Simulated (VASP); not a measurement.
# TaN (Pmmn) in VASP: further runs, part 2 of 3

VASP 6.6.1.

### Step 4. Relaxation of cell and atoms, PBE

This run uses another cell than the first one, of 10.95 Å³/atom.

Contents of INCAR:

```
ALGO = Normal
EDIFF = 1E-7
EDIFFG = -0.04
ENCUT = 600
GGA = PE
IBRION = 2
ISIF = 3
ISMEAR = 0
LASPH = T
LCHARG = F
LREAL = F
LWAVE = F
NELM = 60
NSW = 90
PREC = Accurate
SIGMA = 0.1
```

Contents of KPOINTS:

```
k-points
0
Gamma
  6 4 6
```

Contents of POSCAR:

```
TaN
1.0
    3.2250371200      0.0000000000      0.0000000000
    0.0000000000      4.4132315700      0.0000000000
    0.0000000000      0.0000000000      3.0762505100
Ta N
2 2
Direct
    0.5000000000      0.5000000000      0.7073100100
    0.0000000000      0.0000000000      0.2926899900
    0.0000000000      0.5000000000      0.2150069700
    0.5000000000      0.0000000000      0.7849930300
```

Potentials or basis: VASP PAW PBE potentials, release 64 (Ta_pv, N).

Command:

```sh
$ cat potpaw_PBE.64/Ta_pv/POTCAR potpaw_PBE.64/N/POTCAR > POTCAR
$ mpirun -np 1 vasp_std > vasp.out
```

OUTCAR:

```text
EDIFF = 1E-7
   EDIFFG = -0.04
   ENCUT = 600
   GGA = PE
   IBRION = 2
   ISIF = 3
   ISMEAR = 0
   LASPH = T
   LREAL = F
   NELM = 60
   NSW = 90
   PREC = Accurate

 ion  position               nearest neighbor table
   1  0.500  0.500  0.707-   3 2.21   3 2.21   4 2.22   4 2.22   3 2.24   3 2.24   2 3.02   2 3.02
                             2 3.02   2 3.02   2 3.27   2 3.27   2 3.27   2 3.27
   2  0.000  0.000  0.293-   4 2.21   4 2.21   3 2.22   3 2.22   4 2.24   4 2.24   1 3.02   1 3.02
                             1 3.02   1 3.02   1 3.27   1 3.27   1 3.27   1 3.27
   3  0.000  0.500  0.215-   1 2.21   1 2.21   2 2.22   2 2.22   1 2.24   1 2.24
   4  0.500  0.000  0.785-   2 2.21   2 2.21   1 2.22   1 2.22   2 2.24   2 2.24

  LATTYP: Found a simple orthorhombic cell.
 ALAT       =     3.0762505100
 B/A-ratio  =     1.0483662203
 C/A-ratio  =     1.4346138442

  Lattice vectors:

 A1 = (   0.0000000000,   0.0000000000,   3.0762505100)
 A2 = (   3.2250371200,   0.0000000000,   0.0000000000)
 A3 = (   0.0000000000,   4.4132315700,   0.0000000000)

Analysis of symmetry for initial positions (statically):
=====================================================================
 Subroutine PRICEL returns:
 Original cell was already a primitive cell.

 Routine SETGRP: Setting up the symmetry group for a
[... 287 lines left out ...]

[... ionic steps 4 to 13 ...]

--------------------------------------- Ionic step       14  -------------------------------------------

 number of electron      31.9999999 magnetization

------------------------ aborting loop because EDIFF is reached ----------------------------------------
[... 71 lines left out ...]
--------------------------------------- Ionic step       16  -------------------------------------------

 number of electron      31.9999999 magnetization

 Free energy of the ion-electron system (eV)
  ---------------------------------------------------
  ext. energy  EPLUGINS =         0.00000000
  ---------------------------------------------------
  free energy    TOTEN  =       -43.76125247 eV

  energy without entropy =      -43.75826109  energy(sigma->0) =      -43.75975678

 E-fermi :   8.9857     XC(G=0): -13.3220

 val. band max:        8.9420658152   @ k =   0.0000   0.2500   0.0000
 cond. band min:       9.0802832952   @ k =   0.3333   0.5000   0.1667
 fundamental gap:      0.1382174800
 Fermi energy:         8.9857423745

 k-point     1 :       0.0000    0.0000    0.0000
  band No.  band energies     occupation
      1     -27.1627      2.00000
      2     -26.8590      2.00000
      3     -26.7284      2.00000
      4     -26.5914      2.00000
      5     -26.4129      2.00000
      6     -26.3636      2.00000
[... 541 lines left out ...]
     19      12.1469      0.00000
     20      12.1469      0.00000

 [... further k-points ...]

------------------------ aborting loop because EDIFF is reached ----------------------------------------

  FORCE on cell =-STRESS in cart. coord.  units (eV):
  Direction    XX          YY          ZZ          XY          YZ          ZX
  --------------------------------------------------------------------------------------
  -------------------------------------------------------------------------------------
  Total       -0.0512265     -0.1097537      0.0542655      0.0000000      0.0000000      0.0000000
  in kB       -1.8924394     -4.0545897      2.0047095      0.0000000      0.0000000      0.0000000
  external PRESSURE =      -1.3141065 kB  Pullay stress =       0.0000000 kB
[... 19 lines left out ...]
  FREE ENERGIE OF THE ION-ELECTRON SYSTEM (eV)
  ---------------------------------------------------
  free  energy   TOTEN  =       -43.7612524716 eV

  energy  without entropy=      -43.7582610855  energy(sigma->0) =      -43.75975678

 reached required accuracy - stopping structural energy minimisation
```

OSZICAR:

```text
N       E                     dE             d eps       ncg     rms          rms(c)
DAV:   1     0.292306052277E+03    0.29231E+03   -0.19628E+04  1920   0.189E+03
DAV:   2    -0.323384665605E+02   -0.32464E+03   -0.31375E+03  2224   0.494E+02
DAV:   3    -0.490946827156E+02   -0.16756E+02   -0.16365E+02  2412   0.104E+02
[... 149 lines left out ...]
DAV:   3    -0.437612522086E+02    0.20893E-04   -0.53768E-05  2444   0.649E-02    0.817E-03
DAV:   4    -0.437612519415E+02    0.26710E-06   -0.30681E-06  2416   0.150E-02    0.649E-03
DAV:   5    -0.437612522532E+02   -0.31164E-06   -0.13517E-07  1504   0.342E-03    0.276E-03
DAV:   6    -0.437612524761E+02   -0.22291E-06   -0.57648E-08  1196   0.205E-03    0.371E-04
DAV:   7    -0.437612524716E+02    0.45170E-08   -0.12364E-08  1072   0.100E-03
  16 F= -.43761252E+02 E0= -.43759757E+02  d E =-.189589E-03
```

CONTCAR:

```text
TaN
   1.00000000000000
     3.0617754055865398    0.0000000000000000    0.0000000000000000
     0.0000000000000000    4.3100862600651961    0.0000000000000000
     0.0000000000000000    0.0000000000000000    3.2864247836564631
  Ta              N
     2     2
Direct
     0.5000000000000000    0.5000000000000000    0.6966764920473579
     0.0000000000000000    0.0000000000000000    0.3033235079526420
     0.0000000000000000    0.5000000000000000    0.2035786021110097
     0.5000000000000000    0.0000000000000000    0.7964213978889905

  0.00000000E+00  0.00000000E+00  0.00000000E+00
  0.00000000E+00  0.00000000E+00  0.00000000E+00
  0.00000000E+00  0.00000000E+00  0.00000000E+00
  0.00000000E+00  0.00000000E+00  0.00000000E+00
```

It took 4.7 min on 1 thread of AMD EPYC 9R45 (Zen 5), shared host; peak memory 0.18 GiB.

Results:

```yaml
Free_energy: -43.7613 eV
Relaxed_volume: 10.84 Å³/atom
Relaxed_cell: a = 3.062 Å, b = 4.310 Å, c = 3.286 Å, α = 90.00°, β = 90.00°, γ = 90.00°
Space_group_after_relaxing_to_0.1_Å: Pmmn (No. 59)
Energy_gained_by_relaxing: 41.5 meV/atom
Ionic_steps: 16
Pressure_after_relaxing: -0.1 GPa
Largest_force_after_relaxing: 0.033 eV/Å
Band_gap_on_the_k_mesh: zero (bands 16 and 17 overlap by 2.78 eV)
```

Forces on the atoms (eV/Å):
```
Ta   0.000  0.000  0.033
Ta   0.000  0.000 -0.033
N    0.000  0.000 -0.020
N    0.000  0.000  0.020
```

The path:
```csv
step,energy change (eV),largest force (eV/Å),pressure (GPa),volume (Å³)
1,0.0000,0.1099,-3.83,43.78
2,-0.0314,0.2310,9.80,42.12
3,-0.0442,0.1319,4.75,42.69
4,-0.0890,0.3229,1.63,43.16
5,-0.0963,0.4159,0.37,43.39
6,-0.1277,0.4160,-1.72,43.66
7,-0.1358,0.3960,-2.89,43.83
8,-0.1371,0.3818,-3.36,43.90
9,-0.1543,0.2614,-1.05,43.53
10,-0.1585,0.1812,0.83,43.25
11,-0.1606,0.1602,0.25,43.32
12,-0.1629,0.0980,-1.48,43.54
13,-0.1641,0.0788,-1.19,43.50
14,-0.1657,0.0403,-0.45,43.41
15,-0.1657,0.0505,-0.32,43.39
16,-0.1659,0.0326,-0.13,43.37
```

Final structure:
```yaml
crystal:
  lattice:
    - [3.06178, 0.00000, 0.00000]
    - [0.00000, 4.31009, 0.00000]
    - [0.00000, 0.00000, 3.28642]
  atoms:
    - { symbol: Ta, position: [0.50000, 0.50000, 0.69668] }
    - { symbol: Ta, position: [0.00000, 0.00000, 0.30332] }
    - { symbol: N, position: [0.00000, 0.50000, 0.20358] }
    - { symbol: N, position: [0.50000, 0.00000, 0.79642] }
```

Levels at points of the mesh, in eV from the Fermi level:
```csv
k point,band 12,band 13,band 14,band 15,band 16,band 17,band 18,band 19,band 20
"(0.00, 0.00, 0.00)",-4.09,-3.78,-3.51,-3.26,-1.76,-1.68,-1.52,0.35,0.99
"(0.50, 0.00, 0.00)",-6.91,-5.85,-5.85,-1.37,-1.37,2.68,2.68,2.90,2.90
"(0.00, 0.50, 0.00)",-4.93,-4.36,-4.36,-3.61,-3.61,0.98,0.98,1.33,1.33
"(0.50, 0.50, 0.00)",-7.36,-6.82,-6.82,1.10,1.10,1.71,1.71,3.02,3.02
"(0.00, 0.00, 0.50)",-6.51,-5.82,-4.53,-0.31,-0.27,0.15,1.74,2.20,2.58
"(0.50, 0.00, 0.50)",-5.40,-4.32,-4.32,-3.68,-3.68,2.53,2.53,3.41,3.41
"(0.00, 0.50, 0.50)",-6.95,-6.59,-6.59,0.93,0.93,2.36,2.36,2.48,2.48
"(0.50, 0.50, 0.50)",-6.65,-6.15,-6.15,0.14,0.14,0.34,0.34,3.07,3.07
```

Caveat: spin-orbit coupling is left out, which moves the levels of the heavy elements.

### Step 5. Single point, PBE, collinear spin

Contents of INCAR:

```
SYSTEM = TaN
PREC = Accurate
ENCUT = 520
EDIFF = 1E-7
ISMEAR = 0
SIGMA = 0.1
LREAL = .FALSE.
LASPH = .TRUE.
NELM = 150
ALGO = Normal
ISIF = 2
LWAVE = .FALSE.
LCHARG = .FALSE.
ISPIN = 2
MAGMOM = 1 1 0 0
LORBIT = 11
LMAXMIX = 4
GGA = PE
NBANDS = 28
```

Contents of KPOINTS:

```
Automatic mesh
0
G
  6 4 6
  0 0 0
```

Contents of POSCAR:

```
TaN
1.0
    3.0570429038      0.0000000000      0.0000000000
    0.0000000000      4.3042768714      0.0000000000
    0.0000000000      0.0000000000      3.2892078218
Ta N
2 2
Direct
    0.5000000000      0.5000000000      0.6974532215
    0.0000000000      0.0000000000      0.3025467785
    0.0000000000      0.5000000000      0.2035173163
    0.5000000000      0.0000000000      0.7964826837
```

Command:

```sh
$ cat potpaw_PBE.64/Ta_pv/POTCAR potpaw_PBE.64/N/POTCAR > POTCAR
$ mpirun -np 1 vasp_std > vasp.out
```

Wall time 66 s (1 thread of AMD EPYC 9R45 (Zen 5), shared host); peak memory 0.19 GiB.

The run converged. Its results:

* Free energy: -43.7555 eV
* Pressure: 0.6 GPa
* Largest force: 0.018 eV/Å
* Band gap on the k mesh: zero (filled and empty bands overlap)
* Net moment: 0.00 μB per cell
* Valence electrons inside the program's atomic spheres: Ta 8.94; N 3.75

Forces in eV/Å, atoms in the order of the input:
```
Ta   0.000  0.000 -0.018
Ta   0.000  0.000  0.018
N    0.000  0.000 -0.004
N    0.000  0.000  0.004
```

Stress tensor (GPa, compression positive):
```
0.56 0.00 0.00
0.00 0.95 0.00
0.00 0.00 0.42
```

Levels at points of the mesh, in eV from the Fermi level:
Spin up:
| k point | band 14 | band 15 | band 16 | band 17 | band 18 | band 19 |
| --- | --- | --- | --- | --- | --- | --- |
| (0.00, 0.00, 0.00) | -3.51 | -3.26 | -1.80 | -1.71 | -1.50 | 0.34 |
| (0.50, 0.00, 0.00) | -5.86 | -1.38 | -1.38 | 2.71 | 2.71 | 2.87 |
| (0.00, 0.50, 0.00) | -4.37 | -3.64 | -3.64 | 0.97 | 0.97 | 1.33 |
| (0.50, 0.50, 0.00) | -6.84 | 1.11 | 1.11 | 1.71 | 1.71 | 3.05 |
| (0.00, 0.00, 0.50) | -4.54 | -0.32 | -0.25 | 0.11 | 1.70 | 2.19 |
| (0.50, 0.00, 0.50) | -4.33 | -3.68 | -3.68 | 2.51 | 2.51 | 3.42 |
| (0.00, 0.50, 0.50) | -6.59 | 0.90 | 0.90 | 2.38 | 2.38 | 2.48 |
| (0.50, 0.50, 0.50) | -6.17 | 0.14 | 0.14 | 0.35 | 0.35 | 3.05 |
Spin down:
| k point | band 12 | band 13 | band 14 | band 15 | band 16 | band 17 | band 18 | band 19 | band 20 | band 21 |
| --- | --- | --- | --- | --- | --- | --- | --- | --- | --- | --- |
| (0.00, 0.00, 0.00) | -4.09 | -3.79 | -3.51 | -3.26 | -1.80 | -1.71 | -1.50 | 0.34 | 0.99 | 1.95 |
| (0.50, 0.00, 0.00) | -6.94 | -5.86 | -5.86 | -1.38 | -1.38 | 2.71 | 2.71 | 2.87 | 2.87 | 3.86 |
| (0.00, 0.50, 0.00) | -4.94 | -4.37 | -4.37 | -3.64 | -3.64 | 0.97 | 0.97 | 1.33 | 1.33 | 2.57 |
| (0.50, 0.50, 0.00) | -7.39 | -6.84 | -6.84 | 1.11 | 1.11 | 1.71 | 1.71 | 3.05 | 3.05 | 5.09 |
| (0.00, 0.00, 0.50) | -6.50 | -5.82 | -4.54 | -0.32 | -0.25 | 0.11 | 1.70 | 2.19 | 2.61 | 2.79 |
| (0.50, 0.00, 0.50) | -5.42 | -4.33 | -4.33 | -3.68 | -3.68 | 2.51 | 2.51 | 3.42 | 3.42 | 4.31 |
| (0.00, 0.50, 0.50) | -6.97 | -6.59 | -6.59 | 0.90 | 0.90 | 2.38 | 2.38 | 2.48 | 2.48 | 3.77 |
| (0.50, 0.50, 0.50) | -6.67 | -6.17 | -6.17 | 0.14 | 0.14 | 0.35 | 0.35 | 3.05 | 3.05 | 3.71 |

Caveat: the k points lie up to 0.36 Å⁻¹ apart, too coarse for converged energies and pressures of a metal; spin-orbit coupling is left out, which moves the levels of the heavy elements.

### Step 6. Single point, PBE, collinear spin

This run uses another cell than the first one, of 10.95 Å³/atom.

Contents of INCAR:

```
PREC = Accurate ; ENCUT = 520
EDIFF = 1E-6 ; ISMEAR = 0
SIGMA = 0.1 ; LREAL = F
LASPH = T ; NELM = 150
ALGO = Normal ; ISIF = 2
LWAVE = F ; LCHARG = F
ISPIN = 2 ; MAGMOM = 1 1 0 0
LORBIT = 11 ; LMAXMIX = 4
GGA = PE ; NBANDS = 28
```

Contents of KPOINTS:

```
regular mesh
0
Gamma
  6 4 6
```

Contents of POSCAR:

```
TaN
1.0
    3.2250371200      0.0000000000      0.0000000000
    0.0000000000      4.4132315700      0.0000000000
    0.0000000000      0.0000000000      3.0762505100
Ta N
2 2
Direct
    0.5000000000      0.5000000000      0.7073100100
    0.0000000000      0.0000000000      0.2926899900
    0.0000000000      0.5000000000      0.2150069700
    0.5000000000      0.0000000000      0.7849930300
```

Potentials or basis: VASP PAW PBE potentials, release 64 (Ta_pv, N).

Command:

```sh
$ cat potpaw_PBE.64/Ta_pv/POTCAR potpaw_PBE.64/N/POTCAR > POTCAR
$ mpirun -np 1 vasp_std > vasp.out
```

Run time: 71 s. Hardware: 1 thread of AMD EPYC 9R45 (Zen 5), shared host; peak memory 0.19 GiB.

It converged, with:

```yaml
Free_energy: -43.5908 eV
Pressure: -3.7 GPa
Largest_force: 0.110 eV/Å
Band_gap_on_the_k_mesh: zero (filled and empty bands overlap)
Net_moment: 0.00 μB per cell
Valence_electrons_inside_the_program's_atomic_spheres: Ta 8.90; N 3.74
```

Forces on the atoms (eV/Å):
```
Ta   0.000  0.000  0.110
Ta   0.000  0.000 -0.110
N    0.000  0.000 -0.048
N    0.000  0.000  0.048
```

Stress tensor (GPa, compression positive):
```
-6.06  0.00  0.00
 0.00 -9.29  0.00
 0.00  0.00  4.17
```

Levels at points of the mesh, in eV from the Fermi level:
Spin up:
```csv
k point,band 14,band 15,band 16,band 17,band 18,band 19
"(0.00, 0.00, 0.00)",-3.65,-3.54,-2.37,-1.83,-1.27,0.25
"(0.50, 0.00, 0.00)",-6.36,-0.46,-0.46,1.11,1.11,2.43
"(0.00, 0.50, 0.00)",-4.58,-3.68,-3.68,0.89,0.89,1.44
"(0.50, 0.50, 0.00)",-6.82,1.17,1.17,1.50,1.50,2.12
"(0.00, 0.00, 0.50)",-5.18,-0.58,-0.37,1.34,1.57,1.94
"(0.50, 0.00, 0.50)",-4.47,-4.09,-4.09,2.22,2.22,3.43
"(0.00, 0.50, 0.50)",-7.10,1.73,1.73,1.76,1.76,2.61
"(0.50, 0.50, 0.50)",-6.41,-0.17,-0.17,-0.02,-0.02,3.21
```
Spin down:
```
           k point  band 14  band 15  band 16  band 17  band 18  band 19
(0.00, 0.00, 0.00)    -3.65    -3.54    -2.37    -1.83    -1.27     0.25
(0.50, 0.00, 0.00)    -6.36    -0.46    -0.46     1.11     1.11     2.43
(0.00, 0.50, 0.00)    -4.58    -3.68    -3.68     0.89     0.89     1.44
(0.50, 0.50, 0.00)    -6.82     1.17     1.17     1.50     1.50     2.12
(0.00, 0.00, 0.50)    -5.18    -0.58    -0.37     1.34     1.57     1.94
(0.50, 0.00, 0.50)    -4.47    -4.09    -4.09     2.22     2.22     3.43
(0.00, 0.50, 0.50)    -7.10     1.73     1.73     1.76     1.76     2.61
(0.50, 0.50, 0.50)    -6.41    -0.17    -0.17    -0.02    -0.02     3.21
```

Caveat: the cell stands under tension; spin-orbit coupling is left out, which moves the levels of the heavy elements.

(Part 2 of 3 ends here.)
